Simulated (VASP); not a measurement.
**B3H4NO5: electric field gradients with r2SCAN**

The system is B3H4NO5.

```xyz
52
Lattice="4.8818 -4.4033 0.0000 4.8818 4.4033 0.0000 -2.1575 0.0000 8.9797" Properties=species:S:1:pos:R:3 pbc="T T T"
B     7.1945    0.0154    2.4003
B     1.4904    0.0154    2.0896
B     0.4116   -0.0154    6.5795
B     6.1158   -0.0154    6.8902
B     5.9217    2.1599    2.8629
B     2.7633    2.1599    1.6269
B     1.6845   -2.1599    6.1168
B     4.8429   -2.1599    7.3528
B    -0.2209   -0.3533    3.8895
B     8.9059   -0.3533    0.6004
B     7.8271    0.3533    5.0903
B    -1.2997    0.3533    8.3793
H     3.5968   -2.1747    0.9806
H     5.0882   -2.1747    3.5093
H     4.0094    2.1747    7.9991
H     2.5180    2.1747    5.4705
H     2.6693   -1.6269    8.9608
H     3.8581   -1.6269    4.5088
H     4.9369    1.6269    0.0189
H     3.7481    1.6269    4.4710
H     4.0331   -0.5623    1.1010
H     4.6518   -0.5623    3.3888
H     3.5730    0.5623    7.8787
H     2.9544    0.5623    5.5909
H     1.0605   -1.0840    8.7545
H     5.4669   -1.0840    4.7151
H     6.5457    1.0840    0.2252
H     2.1392    1.0840    4.2646
N     3.9491   -1.3520    0.4587
N     4.7358   -1.3520    4.0311
N     3.6570    1.3520    8.5210
N     2.8704    1.3520    4.9486
O     8.0906    0.0768    3.6255
O     0.5943    0.0768    0.8643
O    -0.4844   -0.0768    5.3542
O     7.0118   -0.0768    8.1154
O     7.9420    0.4849    1.2320
O     0.7430    0.4849    3.2579
O    -0.3358   -0.4849    7.7477
O     6.8632   -0.4849    5.7219
O     1.8988   -1.3766    2.2656
O     6.7861   -1.3766    2.2243
O     5.7073    1.3766    6.7141
O     0.8201    1.3766    6.7555
O     6.0162    0.8067    2.7004
O     2.6687    0.8067    1.7895
O     1.5899   -0.8067    6.2793
O     4.9375   -0.8067    7.1903
O     4.8797    2.6411    3.6395
O     3.8052    2.6411    0.8503
O     2.7264   -2.6411    5.3402
O     3.8010   -2.6411    8.1294
```

```yaml
Program: VASP 6.6.1
Task: electric field gradients
Functional: r2SCAN
Potentials_or_basis: VASP PAW PBE potentials, release 64 (B, H, N, O)
Cutoff: 520 eV
k_mesh: 4 × 4 × 3
Occupations: fermi-dirac, width 0.02 eV
Spin: no spin polarisation
Dipole_correction: no
Further_INCAR_settings: LREAL = Auto; ALGO = Normal; EDIFF = 1e-08; NBANDS = 128
```

| Quantity | Value |
| --- | --- |
| Pressure | 0.2 GPa |
| Largest force | 0.019 eV/Å |
| Band gap on the k mesh | 6.53 eV |
| Largest electric field gradient by atom | B +7.5, +34.1, +10.3 (each value once); H +26.5, +25.7, +32.5, +26.4 (each value once); N +9.8; O -117.9, +88.8, +80.7, +89.1, +81.8 (each value once) V/Å² |

Forces on the atoms (eV/Å):
```
B   -0.006 -0.007  0.002
B    0.006 -0.007 -0.002
B    0.006  0.007 -0.002
B   -0.006  0.007  0.002
B   -0.003  0.000 -0.004
B    0.003  0.000  0.004
B    0.003  0.000  0.004
B   -0.003  0.000 -0.004
B    0.013  0.008 -0.013
B   -0.013  0.008  0.013
B   -0.013 -0.008  0.013
B    0.013 -0.008 -0.013
H   -0.009  0.000  0.000
H    0.009  0.000  0.000
H    0.009  0.000  0.000
H   -0.009  0.000  0.000
H    0.003 -0.003  0.006
H   -0.003 -0.003 -0.006
H   -0.003  0.003 -0.006
H    0.003  0.003  0.006
H    0.008 -0.002 -0.004
H   -0.008 -0.002  0.004
H   -0.008  0.002  0.004
H    0.008  0.002 -0.004
H    0.013  0.000  0.009
H   -0.013  0.000 -0.009
H   -0.013  0.000 -0.009
H    0.013  0.000  0.009
N    0.007  0.006  0.002
N   -0.007  0.006 -0.002
N   -0.007 -0.006 -0.002
N    0.007 -0.006  0.002
O    0.010 -0.004 -0.006
O   -0.010 -0.004  0.006
O   -0.010  0.004  0.006
O    0.010  0.004 -0.006
O    0.015  0.009  0.006
O   -0.015  0.009 -0.006
O   -0.015 -0.009 -0.006
O    0.015 -0.009  0.006
O    0.011 -0.001  0.004
O   -0.011 -0.001 -0.004
O   -0.011  0.001 -0.004
O    0.011  0.001  0.004
O   -0.006 -0.003  0.004
O    0.006 -0.003 -0.004
O    0.006  0.003 -0.004
O   -0.006  0.003  0.004
O   -0.014 -0.011  0.003
O    0.014 -0.011 -0.003
O    0.014  0.011 -0.003
O   -0.014  0.011  0.003
```

Levels at points of the mesh, in eV from the valence-band top:
| k point | band 93 | band 94 | band 95 | band 96 | band 97 | band 98 | band 99 | band 100 |
| --- | --- | --- | --- | --- | --- | --- | --- | --- |
| (0.00, 0.00, 0.00) | -0.53 | -0.30 | -0.29 | 0.00 | 6.53 | 7.87 | 8.04 | 8.49 |
| (0.50, 0.00, 0.00) | -0.57 | -0.37 | -0.32 | -0.07 | 7.42 | 7.96 | 8.16 | 8.18 |
| (0.50, 0.50, 0.00) | -0.45 | -0.44 | -0.29 | -0.13 | 7.72 | 7.83 | 8.19 | 8.38 |

Electric field gradients, principal values (V/Å²):
| atom | least | middle | greatest (by size) |
| --- | --- | --- | --- |
| 1 B | -1.862 | -5.664 | 7.525 |
| 2 B | -1.862 | -5.664 | 7.525 |
| 3 B | -1.862 | -5.664 | 7.525 |
| 4 B | -1.862 | -5.664 | 7.525 |
| 5 B | -14.237 | -19.841 | 34.077 |
| 6 B | -14.237 | -19.841 | 34.077 |
| 7 B | -14.237 | -19.841 | 34.077 |
| 8 B | -14.237 | -19.841 | 34.077 |
| 9 B | -1.786 | -8.504 | 10.289 |
| 10 B | -1.786 | -8.504 | 10.289 |
| 11 B | -1.786 | -8.504 | 10.289 |
| 12 B | -1.786 | -8.504 | 10.289 |
| 13 H | -12.848 | -13.629 | 26.477 |
| 14 H | -12.848 | -13.629 | 26.477 |
| 15 H | -12.848 | -13.629 | 26.477 |
| 16 H | -12.848 | -13.629 | 26.477 |
| 17 H | -12.600 | -13.092 | 25.692 |
| 18 H | -12.600 | -13.092 | 25.692 |
| 19 H | -12.600 | -13.092 | 25.692 |
| 20 H | -12.600 | -13.092 | 25.692 |
| 21 H | -15.587 | -16.888 | 32.476 |
| 22 H | -15.587 | -16.888 | 32.476 |
| 23 H | -15.587 | -16.888 | 32.476 |
| 24 H | -15.587 | -16.888 | 32.476 |
| 25 H | -13.049 | -13.389 | 26.438 |
| 26 H | -13.049 | -13.389 | 26.438 |
| 27 H | -13.049 | -13.389 | 26.438 |
| 28 H | -13.049 | -13.389 | 26.438 |
| 29 N | -2.307 | -7.507 | 9.815 |
| 30 N | -2.307 | -7.507 | 9.815 |
| 31 N | -2.307 | -7.507 | 9.815 |
| 32 N | -2.307 | -7.507 | 9.815 |
| 33 O | 47.899 | 69.960 | -117.858 |
| 34 O | 47.899 | 69.960 | -117.858 |
| 35 O | 47.899 | 69.960 | -117.858 |
| 36 O | 47.899 | 69.960 | -117.858 |
| 37 O | -14.181 | -74.626 | 88.807 |
| 38 O | -14.181 | -74.626 | 88.807 |
| 39 O | -14.181 | -74.626 | 88.807 |
| 40 O | -14.181 | -74.626 | 88.807 |
| 41 O | -21.194 | -59.550 | 80.744 |
| 42 O | -21.194 | -59.550 | 80.744 |
| 43 O | -21.194 | -59.550 | 80.744 |
| 44 O | -21.194 | -59.550 | 80.744 |
| 45 O | -22.976 | -66.156 | 89.132 |
| 46 O | -22.976 | -66.156 | 89.132 |
| 47 O | -22.976 | -66.156 | 89.132 |
| 48 O | -22.976 | -66.156 | 89.132 |
| 49 O | -37.838 | -43.935 | 81.773 |
| 50 O | -37.838 | -43.935 | 81.773 |
| 51 O | -37.838 | -43.935 | 81.773 |
| 52 O | -37.838 | -43.935 | 81.773 |

Wall time 15 min on 1 × NVIDIA H100 80GB with 1 thread of Intel(R) Xeon(R) Platinum 8481C CPU @ 2.70GHz (Sapphire Rapids) (shared host), peak memory 1.7 GiB.

Caveat: without QUAD_EFG the Cq values of the log hold for a quadrupole moment of 1 mb, not for the nuclei; the PAW data sets were made with another functional, which shifts forces and pressure a little. A k mesh can miss the band edges.
